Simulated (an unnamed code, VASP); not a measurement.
One calculation of Ta2N, two programs

INCAR

```
PREC = Accurate
ENCUT = 700
EDIFF = 1E-6
ISMEAR = 0
SIGMA = 0.15
LREAL = F
LASPH = T
NELM = 120
ALGO = Normal
ISIF = 2
LWAVE = F
LCHARG = F
GGA = CA
NBANDS = 22
GGA_COMPAT = F
```

File KPOINTS:

```
Automatic mesh
0
Gamma
  18 18 10
```

POSCAR

```
Ta2N
1.0
    3.1431510151      0.0000000000      0.0000000000
   -1.5715755076      2.7220486270      0.0000000000
    0.0000000000      0.0000000000      4.7848187903
Ta N
2 1
Direct
    0.6666666667      0.3333333333      0.7466885012
    0.3333333333      0.6666666667      0.2533114988
    0.0000000000      0.0000000000      0.0000000000
```

Input for the unnamed code:

```yaml
crystal:
  lattice:
    - [3.1431510151, 0.0, 0.0]
    - [-1.5715755076, 2.722048627, 0.0]
    - [0.0, 0.0, 4.7848187903]
  atoms:
    - { symbol: Ta, position: [0.6666666667, 0.3333333333, 0.7466885012] }
    - { symbol: Ta, position: [0.3333333333, 0.6666666667, 0.2533114988] }
    - { symbol: "N", position: [0.0, 0.0, 0.0] }
basis:
  ecutwfc: 520.0
kpoints:
  mp_grid: { grid: [18, 18, 10] }
hamiltonian:
  xc: lda
  pseudopotentials: { kind: paw, paw: { folder: soft_1 } }
scf:
  occupations: { method: gaussian, width: 0.15 }
output:
  forces: true
  stress: true
  eigenvalues: true
  write_density: true
  write_potential: true
  elf: true
  volumetric_format: npy
```

Alike in both runs: task single point; functional LDA; k mesh 18 × 18 × 10; occupations gaussian, width 0.15 eV; no spin polarisation.

|  | VASP | unnamed code |
| --- | --- | --- |
| version | VASP 6.6.1 | unnamed code |
| potentials or method | VASP PAW LDA potentials, release 64 (Ta_sv_GW, N) | scalar-relativistic, plane waves, PAW |
| plane-wave cutoff (eV) | 700 | 520 |
| valence electrons in the cell | 31 | 31 |

```tsv
	VASP	unnamed code	unnamed code less VASP
gap on the k mesh at the Fermi level (eV)	none	none	-
pressure (GPa)	-13.8	-14.5	-0.71
traceless stress, the component that is largest in VASP (GPa)	3.55	3.65	+0.100
rms of the force components (eV/Å)	0.224	0.237	+0.0136
```

The unnamed code warns that its potentials were made for another functional, while VASP's fit it. LDA's correlation is that of Perdew and Zunger in VASP and of Perdew and Wang (1992) in the unnamed code. Atom by atom the forces differ by 0.014 eV/Å (rms over components). A gap of «none» marks a metal or a gap that the smearing closes.

Spin-orbit coupling is off throughout.

Run times:

- unnamed code: 20 s of wall time on 2 threads of an Arm Neoverse N1, started by `dft run input.yaml --threads 2 --pin off --max-ram 4096MiB --backend cpu --events-out ev --progress --plain --runs-dir out`.

Each run was timed once on a shared host, so it is rough. A time includes anything else that the run computed. The unnamed code was a development build.
